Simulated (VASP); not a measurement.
# BN in VASP: notebook

BN is run at these levels: PBE+D3(BJ); tasks: single point.

All numbers are computed with VASP 6.6.1; they aren't measurements. Logs are shortened: lines on timing, memory, paths and dates and some standing lists are left out, and cuts for length are marked.

## 1. The cell of the first run

The cell holds a slab with vacuum, 2 atoms: a = 2.508 Å, b = 2.508 Å, c = 28.000 Å, α = 90.00°, β = 90.00°, γ = 120.00°.

## 2. Single point, PBE+D3(BJ)

INCAR

```
  PREC = Accurate
  ENCUT = 520
  EDIFF = 1E-6
  ISMEAR = 0
  SIGMA = 0.02
  LREAL = F
  LASPH = T
  NELM = 120
  ALGO = Normal
  ISIF = 2
  LWAVE = F
  LCHARG = F
  LDIPOL = T
  IDIPOL = 3
  DIPOL = 0.5 0.5 0.500
  GGA = PE
  IVDW = 12
  NBANDS = 11
  GGA_COMPAT = F
  NELMDL = -8
```

KPOINTS

```
Automatic mesh
0
Gamma
  12 12 1
```

POSCAR

```
BN
1.0
    2.5081782805      0.0000000000      0.0000000000
   -1.2540891402      2.1721461081      0.0000000000
    0.0000000000      0.0000000000     28.0000000000
B N
1 1
Direct
    0.3333333333      0.6666666667      0.5000000145
    0.6666666667      0.3333333333      0.4999999855
```

Potentials or basis: VASP PAW PBE potentials, release 64 (B, N).

On the command line:

```
> cat potpaw_PBE.64/B/POTCAR potpaw_PBE.64/N/POTCAR > POTCAR
> mpirun -np 1 vasp_std > vasp.out
```

OUTCAR:

```text
PREC = Accurate
   ENCUT = 520
   EDIFF = 1E-6
   ISMEAR = 0
   LREAL = F
   LASPH = T
   NELM = 120
   ISIF = 2
   GGA = PE
   IVDW = 12
   NELMDL = -8
 IVDW          = 12

 ion  position               nearest neighbor table
   1  0.333  0.667  0.500-   2 1.45   2 1.45   2 1.45
   2  0.667  0.333  0.500-   1 1.45   1 1.45   1 1.45

  LATTYP: Found a hexagonal cell.
 ALAT       =     2.5081782805
 C/A-ratio  =    11.1634807692

  Lattice vectors:

 A1 = (   2.5081782805,   0.0000000000,   0.0000000000)
 A2 = (  -1.2540891402,   2.1721461081,   0.0000000000)
 A3 = (   0.0000000000,   0.0000000000,  28.0000000000)

Analysis of symmetry for initial positions (statically):
=====================================================================
 Subroutine PRICEL returns:
 Original cell was already a primitive cell.

 Routine SETGRP: Setting up the symmetry group for a
 hexagonal supercell.

 Subroutine GETGRP returns: Found 12 space group operations
 (whereof 12 operations were pure point group operations)
 out of a pool of 24 trial point group operations.

The static configuration has the point symmetry D_3h.

Analysis of symmetry for dynamics (positions and initial velocities):
=====================================================================
 Subroutine PRICEL returns:
 Original cell was already a primitive cell.

 Routine SETGRP: Setting up the symmetry group for a
 hexagonal supercell.

 Subroutine GETGRP returns: Found 12 space group operations
 (whereof 12 operations were pure point group operations)
 out of a pool of 24 trial point group operations.

The dynamic configuration has the point symmetry D_3h.

 Subroutine INISYM returns: Found 12 space group operations
 (whereof 12 operations are pure point group operations),
 and found     1 'primitive' translations

----------------------------------------------------------------------------------------

                                     Primitive cell

  volume of cell :     152.5476

  direct lattice vectors                    reciprocal lattice vectors
     2.508178281  0.000000000  0.000000000     0.398695742  0.230187094  0.000000000
    -1.254089140  2.172146108  0.000000000     0.000000000  0.460374188  0.000000000
     0.000000000  0.000000000 28.000000000     0.000000000  0.000000000  0.035714286

  length of vectors
     2.508178281  2.508178280 28.000000000     0.460374188  0.460374188  0.035714286

  position of ions in fractional coordinates (direct lattice)
     0.333333333  0.666666667  0.500000015
     0.666666667  0.333333333  0.499999985

  ion indices of the primitive-cell ions
   primitive index   ion index
                 1           1
                 2           2

----------------------------------------------------------------------------------------

 KPOINTS: Automatic mesh

Automatic generation of k-mesh.
 Grid dimensions read from file:
 generate k-points for:   12   12    1

 Generating k-lattice:

  Cartesian coordinates                     Fractional coordinates (reciprocal lattice)
     0.033224645  0.019182258  0.000000000     0.083333333  0.000000000  0.000000000
     0.000000000  0.038364516  0.000000000     0.000000000  0.083333333  0.000000000
     0.000000000  0.000000000  0.035714286     0.000000000  0.000000000  1.000000000

  Length of vectors
     0.038364516  0.038364516  0.035714286

  Shift w.r.t. Gamma in fractional coordinates (k-lattice)
     0.000000000  0.000000000  0.000000000

 Subroutine IBZKPT returns following result:
 ===========================================

 Found     19 irreducible k-points:

 Following reciprocal coordinates:
            Coordinates               Weight
  0.000000  0.000000  0.000000      1.000000
  0.083333  0.000000  0.000000      6.000000
  0.166667  0.000000  0.000000      6.000000
  0.250000  0.000000  0.000000      6.000000
  0.333333  0.000000  0.000000      6.000000
  0.416667  0.000000  0.000000      6.000000
[... 11 lines left out ...]
  0.333333  0.250000  0.000000     12.000000
  0.333333  0.333333  0.000000      2.000000
   k-points           NKPTS =     19   k-points in BZ     NKDIM =     19   number of bands    NBANDS=     11
   number of dos      NEDOS =    301   number of ions     NIONS =      2
   total plane-waves  NPLWV =  84000
   dimension x,y,z NGX =    20 NGY =   20 NGZ =  210
   dimension x,y,z NGXF=    40 NGYF=   40 NGZF=  420
   ions per type =               1   1
   NGX,Y,Z   is equivalent  to a cutoff of  13.26, 13.26, 12.47 a.u.
   NGXF,Y,Z  is equivalent  to a cutoff of  26.51, 26.51, 24.94 a.u.
 SYSTEM =  unknown system
   PREC   = accura    normal or accurate (medium, high low for compatibility)
   ISTART =      0    job   : 0-new  1-cont  2-samecut
   ICHARG =      2    charge: 1-file 2-atom 10-const
   ISPIN  =      1    spin polarized calculation?
   LNONCOLLINEAR =      F non collinear calculations
   LSORBIT =      F    spin-orbit coupling
   LASPH  =      T    aspherical Exc in radial PAW
   ENCUT  =  520.0 eV  38.22 Ry    6.18 a.u.   4.66  4.66 52.06*2*pi/ulx,y,z
   NELM   =    120;   NELMIN=  2; NELMDL= -8     # of ELM steps
   EDIFF  = 0.1E-05   stopping-criterion for ELM
   LREAL  =      F    real-space projection
   EDIFFG = 0.1E-04   stopping-criterion for IOM
   NSW    =      0    number of steps for IOM
   IBRION =     -1    ionic relax: 0-MD 1-quasi-New 2-CG
   NFREE  =      0    steps in history (QN), initial steepest desc. (CG)
   ISIF   =      2    stress and relaxation
   ISYM   =      2    0-nonsym 1-usesym 2-fastsym
   POTIM  = 0.5000    time-step for ionic-motion
   TEBEG  =    0.0;   TEEND  =   0.0 temperature during run
   PSTRESS=    0.0 pullay stress
   NELECT =       8.0000    total number of electrons
   NUPDOWN=      -1.0000    fix difference up-down
   EMIN   =  10.00;   EMAX   =-10.00  energy-range for DOS
   EFERMI =   0.00;   METHOD = LEGACY
   ISMEAR =     0;   SIGMA  =   0.02  broadening in eV -4-tet -1-fermi 0-gaus
   EFERMI_NEDOS =   21; number of points for ismear=-14 and -15
   IALGO  =     38    algorithm
   IMIX   =      4    mixing-type and parameters
     AMIX     =   0.40;   BMIX     =  1.00
     AMIX_MAG =   1.60;   BMIX_MAG =  1.00
  volume/ion in A,a.u.               =      76.27       514.72
  Fermi-wavevector in a.u.,A,eV,Ry     =   0.612778  1.157982  5.108941  0.375497
  Thomas-Fermi vector in A             =   1.669189
   LORBIT       =      0    0 simple, 1 ext, 2 COOP (PROOUT), +10 PAW based schemes
   GGA     = PE    functional components
   LHFCALC =     F    Hartree Fock is set to
   AEXX    =    0.0000 exact exchange contribution
   IVDW    =    12    specifies the selected vdW correction
   LEPSILON=     F    determine dielectric tensor
   LRPA    =     F    only Hartree local field effects (RPA)
 non-spin polarized calculation
 Gauss-broadening in eV      SIGMA  =   0.02
  energy-cutoff  :      520.00
  volume of cell :      152.55
 maximum number of plane-waves:      4161
 NGX is ok and might be reduce to    20
   NGX =  9   NGY =  9   NGZ =105

 dipolmoment           0.000000      0.000000     -0.000000 electrons x Angstroem

 number of electron       7.9999999 magnetization

 dipolmoment           0.000000      0.000000      0.000001 electrons x Angstroem

 Free energy of the ion-electron system (eV)
  ---------------------------------------------------
  ext. energy  EPLUGINS =         0.00000000
  ---------------------------------------------------
  free energy    TOTEN  =       -17.60020551 eV

  energy without entropy =      -17.60020551  energy(sigma->0) =      -17.60020551

 E-fermi :  -4.6647     XC(G=0):  -1.5270

 val. band max:       -4.8520702466   @ k =   0.3333   0.3333   0.0000
 cond. band min:      -0.1776353594   @ k =   0.3333   0.3333   0.0000
 fundamental gap:      4.6744348872
 Fermi energy:        -4.6647233735

 k-point     1 :       0.0000    0.0000    0.0000
  band No.  band energies     occupation
      1     -22.4940      2.00000
      2     -10.0760      2.00000
      3      -6.1990      2.00000
      4      -6.1990      2.00000
      5      -0.1648      0.00000
      6       0.7190      0.00000
      7       0.9815      0.00000
      8       1.3595      0.00000
      9       1.5900      0.00000
     10       2.3498      0.00000
     11       2.6573      0.00000

 k-point     2 :       0.0833    0.0000    0.0000
  band No.  band energies     occupation
      1     -22.3608      2.00000
      2      -9.8972      2.00000
      3      -6.7573      2.00000
      4      -6.4561      2.00000
      5       0.0647      0.00000
      6       0.9315      0.00000
      7       1.2031      0.00000
      8       1.5770      0.00000
      9       1.8127      0.00000
     10       2.5629      0.00000
     11       2.8810      0.00000

 k-point     3 :       0.1667    0.0000    0.0000
  band No.  band energies     occupation
      1     -21.9688      2.00000
      2      -9.3690      2.00000
      3      -8.1645      2.00000
      4      -7.0821      2.00000
      5       0.7263      0.00000
      6       1.5589      0.00000
      7       1.8671      0.00000
      8       2.2258      0.00000
      9       2.4755      0.00000
     10       3.1891      0.00000
     11       3.5402      0.00000
[... 197 lines left out ...]
 k-point    18 :       0.3333    0.2500    0.0000
  band No.  band energies     occupation
      1     -19.0376      2.00000
      2     -12.9535      2.00000
      3     -11.3294      2.00000
      4      -5.1726      2.00000
      5       0.0466      0.00000
      6       7.4193      0.00000
      7       7.6961      0.00000
      8       8.9411      0.00000
      9       9.1836      0.00000
     10       9.2283      0.00000
     11       9.7243      0.00000

 k-point    19 :       0.3333    0.3333    0.0000
  band No.  band energies     occupation
      1     -18.8451      2.00000
      2     -12.7365      2.00000
      3     -12.0129      2.00000
      4      -4.8521      2.00000
      5      -0.1776      0.00000
      6       7.5058      0.00000
      7       8.4653      0.00000
      8       9.7501      0.00000
      9      10.2815      0.00000
     10      11.0654      0.00000
     11      11.3939      0.00000

------------------------ aborting loop because EDIFF is reached ----------------------------------------

 vacuum level on the upper side and lower side of the slab       (xc-potential included)        -0.009        -0.009

 Edisp (eV)   -0.15421

 E8    (eV) :    -0.0495

  FORCE on cell =-STRESS in cart. coord.  units (eV):
  Direction    XX          YY          ZZ          XY          YZ          ZX
  --------------------------------------------------------------------------------------
  -------------------------------------------------------------------------------------
  Total       0.04924     0.04924    -0.01847     0.00000     0.00000    -0.00000
  in kB       0.51719     0.51719    -0.19396     0.00000     0.00000    -0.00000
  external pressure =        0.28 kB  Pullay stress =        0.00 kB

 VOLUME and BASIS-vectors are now :
 -----------------------------------------------------------------------------
  energy-cutoff  :      520.00
  volume of cell :      152.55
      direct lattice vectors                 reciprocal lattice vectors
     2.508178281  0.000000000  0.000000000     0.398695742  0.230187094  0.000000000
    -1.254089140  2.172146108  0.000000000     0.000000000  0.460374188  0.000000000
     0.000000000  0.000000000 28.000000000     0.000000000  0.000000000  0.035714286

 POSITION                                       TOTAL-FORCE (eV/Angst)
 -----------------------------------------------------------------------------------
     -0.00000      1.44810     14.00000        -0.000000      0.000000      0.000000
      1.25409      0.72405     14.00000         0.000000      0.000000      0.000000
 -----------------------------------------------------------------------------------
    total drift:                               -0.000000      0.000000      0.000321

  FREE ENERGIE OF THE ION-ELECTRON SYSTEM (eV)
  ---------------------------------------------------
  free  energy   TOTEN  =       -17.7544195294 eV

  energy  without entropy=      -17.7544195294  energy(sigma->0) =      -17.75441953

 vacuum level on the upper side and lower side of the slab         0.948         0.948
```

Wall time 69 s (1 thread of Intel Xeon Platinum 8488C (Sapphire Rapids), shared host); peak memory 0.27 GiB.

What came out:

```yaml
Free_energy: -17.7544 eV
Band_gap_on_the_k_mesh: 4.67 eV, direct
Dispersion_energy_per_atom: -0.077 eV
```

Levels at points of the mesh, in eV from the valence-band top:
```
           k point  band 1  band 2  band 3  band 4  band 5  band 6  band 7  band 8
(0.00, 0.00, 0.00)  -17.64   -5.22   -1.35   -1.35    4.69    5.57    5.83    6.21
(0.50, 0.00, 0.00)  -14.57   -8.87   -4.13   -0.90    4.79    9.70   12.46   12.90
```

[end of part 1 of 2]
